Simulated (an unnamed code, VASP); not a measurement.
**GaP in VASP and in the unnamed code**

File INCAR:

```
ALGO     = Normal         # electronic algorithm
EDIFF    = 1E-7           # SCF threshold, eV
EDIFFG   = -0.03          # ionic threshold
ENCUT    = 520            # plane-wave cutoff, eV
GGA      = PE             # functional
IBRION   = 2              # ionic algorithm
ISIF     = 2              # what is computed and relaxed
ISMEAR   = 0              # smearing method
ISPIN    = 2              # spin polarisation
LASPH    = T              # aspherical terms in the spheres
LCHARG   = F              # write CHGCAR
LORBIT   = 11             # projections on sites
LREAL    = F              # projectors in reciprocal space
LUSENCCL = F            
LWAVE    = F              # write WAVECAR
MAGMOM   = 0.4 0.4 0.4 0.4 0.4 0.4 # initial moments
NELM     = 150            # most SCF steps
NSW      = 60             # ionic steps
PREC     = Accurate       # precision mode
SIGMA    = 0.05           # smearing width, eV
```

Contents of KPOINTS:

```
k-points
0
Gamma
  1 1 1
```

File POSCAR:

```
GaP
1.0
   12.4000000000      0.0000000000      0.0000000000
    0.0000000000     13.3000000000      0.0000000000
    0.0000000000      0.0000000000      9.9000000000
Ga P
3 3
Direct
    0.3448014794      0.4232611660      0.5311351820
    0.6588265419      0.4188541349      0.5241940165
    0.4895263514      0.6780814050      0.5459933699
    0.5092782472      0.3222953760      0.4646522883
    0.3551169856      0.5870268435      0.4608044840
    0.6706123427      0.5869393913      0.4721324161
```

Input for the unnamed code:

```yaml
crystal:
  lattice:
    - [12.4, 0.0, 0.0]
    - [0.0, 13.3, 0.0]
    - [0.0, 0.0, 9.9]
  atoms:
    - { symbol: Ga, position: [0.3448014794, 0.423261166, 0.531135182], spin: 0.4 }
    - { symbol: Ga, position: [0.6588265419, 0.4188541349, 0.5241940165], spin: 0.4 }
    - { symbol: Ga, position: [0.4895263514, 0.678081405, 0.5459933699], spin: 0.4 }
    - { symbol: P, position: [0.5092782472, 0.322295376, 0.4646522883], spin: 0.4 }
    - { symbol: P, position: [0.3551169856, 0.5870268435, 0.460804484], spin: 0.4 }
    - { symbol: P, position: [0.6706123427, 0.5869393913, 0.4721324161], spin: 0.4 }
basis:
  ecutwfc: 420
kpoints:
  mp_grid: { grid: [1, 1, 1] }
hamiltonian:
  xc: pbe
scf:
  occupations: { method: gaussian, width: 0.05 }
output:
  forces: true
  eigenvalues: true
  populations: true
  write_density: true
  write_potential: true
  elf: true
  volumetric_format: npy
magnetization:
  spin_polarized: true
relax:
  adjacent_minimum: "off"
  f_tol: 0.03
  max_steps: 40
```

Alike in both runs: task relaxation of the atoms; functional PBE; k mesh 1 × 1 × 1; occupations gaussian, width 0.05 eV; collinear spin.

|  | VASP | unnamed code |
| --- | --- | --- |
| version | VASP 6.6.1 | unnamed code |
| potentials or method | VASP PAW PBE potentials, release 64 (Ga_d, P) | scalar-relativistic, plane waves, PAW |
| plane-wave cutoff (eV) | 520 | 420 |
| valence electrons in the cell | 54 | 54 |

```tsv
	VASP	unnamed code	unnamed code less VASP
gap on the k mesh at the Fermi level, each at its own relaxed structure (eV)	0.68	0.67	-0.011
net moment per atom (μB)	0.00	0.00	0.000
```

The unnamed code's warnings: seeded moment not kept, xc potential rough in thin density.

How long it took:

- unnamed code: 90 s of wall time on 4 threads of an Arm Neoverse V1, started by `dft run input.yaml --threads 4 --pin off --max-ram 11264MiB --backend cpu --events-out ev --progress --plain --runs-dir out`.

Each time is that of a single run on a shared host, so it is rough. The unnamed code's time covers its whole relaxation, of 10 steps. The unnamed code was a development build. These times show the scale of the cost.
